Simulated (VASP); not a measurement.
# NaSnBr3 (Pm-3m) in VASP: notebook

NaSnBr3 is run at these levels: PBE, r2SCAN; tasks: single point.

All numbers are computed with VASP 6.6.1; they aren't measurements. Logs are shortened: lines on timing, memory, paths and dates and some standing lists are left out, and cuts for length are marked.

**1. The cell of the first run**

The structure is cubic, space group Pm-3m (No. 221). Conventional cell: a = 5.723 Å, b = 5.723 Å, c = 5.723 Å, α = 90.00°, β = 90.00°, γ = 90.00°. Na (site symmetry m-3m) has 12 Br at 4.05 Å and 8 Sn at 4.96 Å within 5.3 Å. Sn (site symmetry m-3m) has 6 Br at 2.86 Å within 3.8 Å. Br (site symmetry 4/mmm) has 2 Sn at 2.86 Å within 3.8 Å.

**2. Single point, PBE (37.50 Å³/atom)**

File INCAR:

```
SYSTEM = NaSnBr3
ALGO = Normal ; EDIFF = 1E-6
ENCUT = 520 ; GGA = PE
ISIF = 2 ; ISMEAR = 0
LASPH = .TRUE. ; LCHARG = .FALSE.
LREAL = .FALSE. ; LWAVE = .FALSE.
NBANDS = 29 ; NELM = 80
PREC = Accurate ; SIGMA = 0.01
```

File KPOINTS:

```
k-points
0
G
  4 4 4
  0 0 0
```

File POSCAR:

```
NaSnBr3
1.0
    5.7234447614      0.0000000000      0.0000000000
    0.0000000000      5.7234447614      0.0000000000
    0.0000000000      0.0000000000      5.7234447614
Na Sn Br
1 1 3
Direct
    0.0000000000      0.0000000000      0.0000000000
    0.5000000000      0.5000000000      0.5000000000
    0.5000000000      0.5000000000      0.0000000000
    0.5000000000      0.0000000000      0.5000000000
    0.0000000000      0.5000000000      0.5000000000
```

Potentials or basis: VASP PAW PBE potentials, release 64 (Na_pv, Sn_d, Br).

Launch:

```console
cat potpaw_PBE.64/Na_pv/POTCAR potpaw_PBE.64/Sn_d/POTCAR potpaw_PBE.64/Br/POTCAR > POTCAR
mpirun -np 1 vasp_std > vasp.out
```

OUTCAR:

```text
SYSTEM = NaSnBr3
   EDIFF = 1E-6
   ENCUT = 520
   GGA = PE
   ISIF = 2
   ISMEAR = 0
   LASPH = .TRUE.
   LREAL = .FALSE.
   NELM = 80
   PREC = Accurate

 ion  position               nearest neighbor table
   1  0.000  0.000  0.000-
   2  0.500  0.500  0.500-   3 2.86   4 2.86   5 2.86   3 2.86   4 2.86   5 2.86
   3  0.500  0.500  0.000-   2 2.86   2 2.86
   4  0.500  0.000  0.500-   2 2.86   2 2.86
   5  0.000  0.500  0.500-   2 2.86   2 2.86

  LATTYP: Found a simple cubic cell.
 ALAT       =     5.7234447614

  Lattice vectors:

 A1 = (   5.7234447614,   0.0000000000,   0.0000000000)
 A2 = (   0.0000000000,   5.7234447614,   0.0000000000)
 A3 = (   0.0000000000,   0.0000000000,   5.7234447614)

Analysis of symmetry for initial positions (statically):
=====================================================================
 Subroutine PRICEL returns:
 Original cell was already a primitive cell.

 Routine SETGRP: Setting up the symmetry group for a
 simple cubic supercell.

 Subroutine GETGRP returns: Found 48 space group operations
 (whereof 48 operations were pure point group operations)
 out of a pool of 48 trial point group operations.

The static configuration has the point symmetry O_h .

Analysis of symmetry for dynamics (positions and initial velocities):
=====================================================================
 Subroutine PRICEL returns:
 Original cell was already a primitive cell.

 Routine SETGRP: Setting up the symmetry group for a
 simple cubic supercell.

 Subroutine GETGRP returns: Found 48 space group operations
 (whereof 48 operations were pure point group operations)
 out of a pool of 48 trial point group operations.

The dynamic configuration has the point symmetry O_h .

 Subroutine INISYM returns: Found 48 space group operations
 (whereof 48 operations are pure point group operations),
 and found     1 'primitive' translations

----------------------------------------------------------------------------------------

                                     Primitive cell

  volume of cell :     187.4876

  direct lattice vectors                    reciprocal lattice vectors
     5.723444761  0.000000000  0.000000000     0.174719953  0.000000000  0.000000000
     0.000000000  5.723444761  0.000000000     0.000000000  0.174719953  0.000000000
     0.000000000  0.000000000  5.723444761     0.000000000  0.000000000  0.174719953

  length of vectors
     5.723444761  5.723444761  5.723444761     0.174719953  0.174719953  0.174719953

  position of ions in fractional coordinates (direct lattice)
     0.000000000  0.000000000  0.000000000
     0.500000000  0.500000000  0.500000000
     0.500000000  0.500000000  0.000000000
     0.500000000  0.000000000  0.500000000
     0.000000000  0.500000000  0.500000000

  ion indices of the primitive-cell ions
   primitive index   ion index
                 1           1
                 2           2
                 3           3
                 4           4
                 5           5

----------------------------------------------------------------------------------------

 KPOINTS: k-points

Automatic generation of k-mesh.
 Grid dimensions read from file:
 generate k-points for:    4    4    4

 Generating k-lattice:

  Cartesian coordinates                     Fractional coordinates (reciprocal lattice)
     0.043679988  0.000000000  0.000000000     0.250000000  0.000000000  0.000000000
     0.000000000  0.043679988  0.000000000     0.000000000  0.250000000  0.000000000
     0.000000000  0.000000000  0.043679988     0.000000000  0.000000000  0.250000000

  Length of vectors
     0.043679988  0.043679988  0.043679988

  Shift w.r.t. Gamma in fractional coordinates (k-lattice)
     0.000000000  0.000000000  0.000000000

 Subroutine IBZKPT returns following result:
 ===========================================

 Found     10 irreducible k-points:

 Following reciprocal coordinates:
            Coordinates               Weight
  0.000000  0.000000  0.000000      1.000000
  0.250000  0.000000  0.000000      6.000000
  0.500000  0.000000  0.000000      3.000000
  0.250000  0.250000  0.000000     12.000000
  0.500000  0.250000  0.000000     12.000000
  0.500000  0.500000  0.000000      3.000000
  0.250000  0.250000  0.250000      8.000000
  0.500000  0.250000  0.250000     12.000000
  0.500000  0.500000  0.250000      6.000000
  0.500000  0.500000  0.500000      1.000000
   k-points           NKPTS =     10   k-points in BZ     NKDIM =     10   number of bands    NBANDS=     29
   number of dos      NEDOS =    301   number of ions     NIONS =      5
   total plane-waves  NPLWV = 110592
   dimension x,y,z NGX =    48 NGY =   48 NGZ =   48
   dimension x,y,z NGXF=    96 NGYF=   96 NGZF=   96
   ions per type =               1   1   3
   NGX,Y,Z   is equivalent  to a cutoff of  13.94, 13.94, 13.94 a.u.
   NGXF,Y,Z  is equivalent  to a cutoff of  27.88, 27.88, 27.88 a.u.
 SYSTEM =  NaSnBr3
   PREC   = accura    normal or accurate (medium, high low for compatibility)
   ISTART =      0    job   : 0-new  1-cont  2-samecut
   ICHARG =      2    charge: 1-file 2-atom 10-const
   ISPIN  =      1    spin polarized calculation?
   LNONCOLLINEAR =      F non collinear calculations
   LSORBIT =      F    spin-orbit coupling
   LASPH  =      T    aspherical Exc in radial PAW
   ENCUT  =  520.0 eV  38.22 Ry    6.18 a.u.  10.64 10.64 10.64*2*pi/ulx,y,z
   NELM   =     80;   NELMIN=  2; NELMDL= -5     # of ELM steps
   EDIFF  = 0.1E-05   stopping-criterion for ELM
   LREAL  =      F    real-space projection
   EDIFFG = 0.1E-04   stopping-criterion for IOM
   NSW    =      0    number of steps for IOM
   IBRION =     -1    ionic relax: 0-MD 1-quasi-New 2-CG
   NFREE  =      0    steps in history (QN), initial steepest desc. (CG)
   ISIF   =      2    stress and relaxation
   ISYM   =      2    0-nonsym 1-usesym 2-fastsym
   POTIM  = 0.5000    time-step for ionic-motion
   TEBEG  =    0.0;   TEEND  =   0.0 temperature during run
   PSTRESS=    0.0 pullay stress
   NELECT =      42.0000    total number of electrons
   NUPDOWN=      -1.0000    fix difference up-down
   EMIN   =  10.00;   EMAX   =-10.00  energy-range for DOS
   EFERMI =   0.00;   METHOD = LEGACY
   ISMEAR =     0;   SIGMA  =   0.01  broadening in eV -4-tet -1-fermi 0-gaus
   EFERMI_NEDOS =   21; number of points for ismear=-14 and -15
   IALGO  =     38    algorithm
   IMIX   =      4    mixing-type and parameters
     AMIX     =   0.40;   BMIX     =  1.00
     AMIX_MAG =   1.60;   BMIX_MAG =  1.00
  volume/ion in A,a.u.               =      37.50       253.05
  Fermi-wavevector in a.u.,A,eV,Ry     =   0.994261  1.878881 13.450108  0.988555
  Thomas-Fermi vector in A             =   2.126200
   LORBIT       =      0    0 simple, 1 ext, 2 COOP (PROOUT), +10 PAW based schemes
   GGA     = PE    functional components
   LHFCALC =     F    Hartree Fock is set to
   AEXX    =    0.0000 exact exchange contribution
   IVDW    =     0    specifies the selected vdW correction
   LEPSILON=     F    determine dielectric tensor
   LRPA    =     F    only Hartree local field effects (RPA)
 non-spin polarized calculation
 Gauss-broadening in eV      SIGMA  =   0.01
  energy-cutoff  :      520.00
  volume of cell :      187.49
 maximum number of plane-waves:      5070
 NGX is ok and might be reduce to    48

 number of electron      41.9999995 magnetization

 Free energy of the ion-electron system (eV)
  ---------------------------------------------------
  ext. energy  EPLUGINS =         0.00000000
  ---------------------------------------------------
  free energy    TOTEN  =       -14.63829951 eV

  energy without entropy =      -14.63829951  energy(sigma->0) =      -14.63829951

 E-fermi :   2.5065     XC(G=0):  -7.1958

 val. band max:        2.4246165429   @ k =   0.5000   0.5000   0.5000
 cond. band min:       2.6307918677   @ k =   0.5000   0.5000   0.5000
 fundamental gap:      0.2061753248
 Fermi energy:         2.5064975627

 k-point     1 :       0.0000    0.0000    0.0000
  band No.  band energies     occupation
      1     -24.3820      2.00000
      2     -24.3820      2.00000
      3     -24.3820      2.00000
      4     -20.0821      2.00000
      5     -20.0821      2.00000
      6     -20.0422      2.00000
[... 21 lines left out ...]
     28       7.3943      0.00000
     29       7.3943      0.00000

 k-point     2 :       0.2500    0.0000    0.0000
  band No.  band energies     occupation
      1     -24.3821      2.00000
      2     -24.3820      2.00000
      3     -24.3820      2.00000
      4     -20.0821      2.00000
      5     -20.0778      2.00000
      6     -20.0424      2.00000
[... 21 lines left out ...]
     28       7.1782      0.00000
     29       7.2817      0.00000

 k-point     3 :       0.5000    0.0000    0.0000
  band No.  band energies     occupation
      1     -24.3821      2.00000
      2     -24.3820      2.00000
      3     -24.3820      2.00000
      4     -20.0821      2.00000
      5     -20.0735      2.00000
      6     -20.0425      2.00000
[... 21 lines left out ...]
     28       6.8849      0.00000
     29       7.2483      0.00000

 k-point     4 :       0.2500    0.2500    0.0000
  band No.  band energies     occupation
      1     -24.3821      2.00000
      2     -24.3821      2.00000
      3     -24.3820      2.00000
      4     -20.0800      2.00000
      5     -20.0756      2.00000
      6     -20.0425      2.00000
[... 149 lines left out ...]
     28       7.1766      0.00000
     29       8.5595      0.00000

 k-point     9 :       0.5000    0.5000    0.2500
  band No.  band energies     occupation
      1     -24.3821      2.00000
      2     -24.3821      2.00000
      3     -24.3821      2.00000
      4     -20.0735      2.00000
      5     -20.0691      2.00000
      6     -20.0428      2.00000
[... 21 lines left out ...]
     28       6.9351      0.00000
     29       8.5184      0.00000

 k-point    10 :       0.5000    0.5000    0.5000
  band No.  band energies     occupation
      1     -24.3821      2.00000
      2     -24.3821      2.00000
      3     -24.3821      2.00000
      4     -20.0691      2.00000
      5     -20.0691      2.00000
      6     -20.0428      2.00000
[... 21 lines left out ...]
     28       7.3901      0.00000
     29       8.1550      0.00000

------------------------ aborting loop because EDIFF is reached ----------------------------------------

  FORCE on cell =-STRESS in cart. coord.  units (eV):
  Direction    XX          YY          ZZ          XY          YZ          ZX
  --------------------------------------------------------------------------------------
  -------------------------------------------------------------------------------------
  Total        1.6742022      1.6742022      1.6742022     -0.0000000     -0.0000000      0.0000000
  in kB       14.3069155     14.3069155     14.3069155     -0.0000000     -0.0000000      0.0000000
  external PRESSURE =      14.3069155 kB  Pullay stress =       0.0000000 kB

 VOLUME and BASIS-vectors are now :
 -----------------------------------------------------------------------------
  energy-cutoff  :      520.00
  volume of cell :      187.49
      direct lattice vectors                 reciprocal lattice vectors
     5.723444761  0.000000000  0.000000000     0.174719953  0.000000000  0.000000000
     0.000000000  5.723444761  0.000000000     0.000000000  0.174719953  0.000000000
     0.000000000  0.000000000  5.723444761     0.000000000  0.000000000  0.174719953

 POSITION                                       TOTAL-FORCE (eV/Angst)
 -----------------------------------------------------------------------------------
      0.00000      0.00000      0.00000         0.000000      0.000000      0.000000
      2.86172      2.86172      2.86172         0.000000      0.000000      0.000000
      2.86172      2.86172      0.00000         0.000000      0.000000      0.000000
      2.86172      0.00000      2.86172         0.000000      0.000000      0.000000
      0.00000      2.86172      2.86172         0.000000      0.000000      0.000000
 -----------------------------------------------------------------------------------
    total drift:                                0.000000     -0.000000     -0.000000

  FREE ENERGIE OF THE ION-ELECTRON SYSTEM (eV)
  ---------------------------------------------------
  free  energy   TOTEN  =       -14.6382995120 eV

  energy  without entropy=      -14.6382995120  energy(sigma->0) =      -14.63829951
```

It took 58 s on 1 thread of Intel Xeon 8481C, shared host; peak memory 0.34 GiB.

What came out:

* Free energy: -14.6383 eV
* Pressure: 1.4 GPa
* Band gap on the k mesh: 0.21 eV

Levels at points of the mesh, in eV from the valence-band top:
```csv
k point,band 19,band 20,band 21,band 22,band 23,band 24
"(0.00, 0.00, 0.00)",-3.45,-3.45,-3.45,0.22,4.17,4.17
"(0.50, 0.00, 0.00)",-3.46,-3.46,-2.26,1.17,1.66,2.51
"(0.50, 0.50, 0.00)",-3.75,-2.96,-1.10,0.76,0.76,1.81
"(0.50, 0.50, 0.50)",-2.95,-2.95,0.00,0.21,0.21,0.21
```

Caveat: semilocal functionals underestimate gaps, and a narrow one can read as zero; spin-orbit coupling is left out, which moves the levels of the heavy elements. A k mesh can miss the band edges.

**3. Single point, r2SCAN (37.81 Å³/atom)**

This run uses another cell than the first one, of 37.81 Å³/atom.

POSCAR, as its differences from that of step 2:

```diff
@@ -2,5 +2,5 @@
 1.0
-    5.7234447614      0.0000000000      0.0000000000
-    0.0000000000      5.7234447614      0.0000000000
-    0.0000000000      0.0000000000      5.7234447614
+    5.7395491359      0.0000000000      0.0000000000
+    0.0000000000      5.7395491359      0.0000000000
+    0.0000000000      0.0000000000      5.7395491359
 Na Sn Br
```

File INCAR.step1:

```
SYSTEM = NaSnBr3
PREC = Accurate
ENCUT = 520
ISMEAR = 0
SIGMA = 0.01
LREAL = .FALSE.
LASPH = .TRUE.
NELM = 60
NBANDS = 29
GGA = PE
ALGO = Normal
EDIFF = 1E-4
LWAVE = .TRUE.
LCHARG = .FALSE.
```

File INCAR.step2:

```
SYSTEM = NaSnBr3
PREC = Accurate
ENCUT = 520
EDIFF = 1E-6
ISMEAR = 0
SIGMA = 0.01
LREAL = .FALSE.
LASPH = .TRUE.
NELM = 60
ALGO = Normal
ISIF = 2
LWAVE = .FALSE.
LCHARG = .FALSE.
METAGGA = R2SCAN
LMIXTAU = .TRUE.
NBANDS = 29
ISTART = 1
```

File KPOINTS:

```
regular mesh
0
G
  4 4 4
  0 0 0
```

Potentials or basis: VASP PAW PBE potentials, release 64 (Na_pv, Sn_d, Br).

Launch:

```console
cat potpaw_PBE.64/Na_pv/POTCAR potpaw_PBE.64/Sn_d/POTCAR potpaw_PBE.64/Br/POTCAR > POTCAR
cp INCAR.step1 INCAR
mpirun -np 1 vasp_std > vasp.out
cp INCAR.step2 INCAR
mpirun -np 1 vasp_std > vasp.out
```

Run time: 3.4 min. Hardware: 1 thread of Intel Xeon 8481C, shared host; peak memory 0.39 GiB.

The run converged. Its results:

- Free energy: -73.0843 eV
- Pressure: 0.7 GPa
- Band gap on the k mesh: 0.42 eV

Levels at points of the mesh, in eV from the valence-band top:
| k point | band 19 | band 20 | band 21 | band 22 | band 23 | band 24 |
| --- | --- | --- | --- | --- | --- | --- |
| (0.00, 0.00, 0.00) | -3.72 | -3.72 | -3.72 | 0.68 | 4.45 | 4.45 |
| (0.50, 0.00, 0.00) | -3.73 | -3.73 | -2.39 | 1.40 | 2.17 | 2.84 |
| (0.50, 0.50, 0.00) | -4.01 | -3.22 | -1.16 | 0.96 | 0.96 | 2.43 |
| (0.50, 0.50, 0.50) | -3.22 | -3.22 | 0.00 | 0.42 | 0.42 | 0.42 |

Caveat: semilocal functionals underestimate gaps, and a narrow one can read as zero; the PAW data sets were made with another functional, which shifts forces and pressure a little; spin-orbit coupling is left out, which moves the levels of the heavy elements.
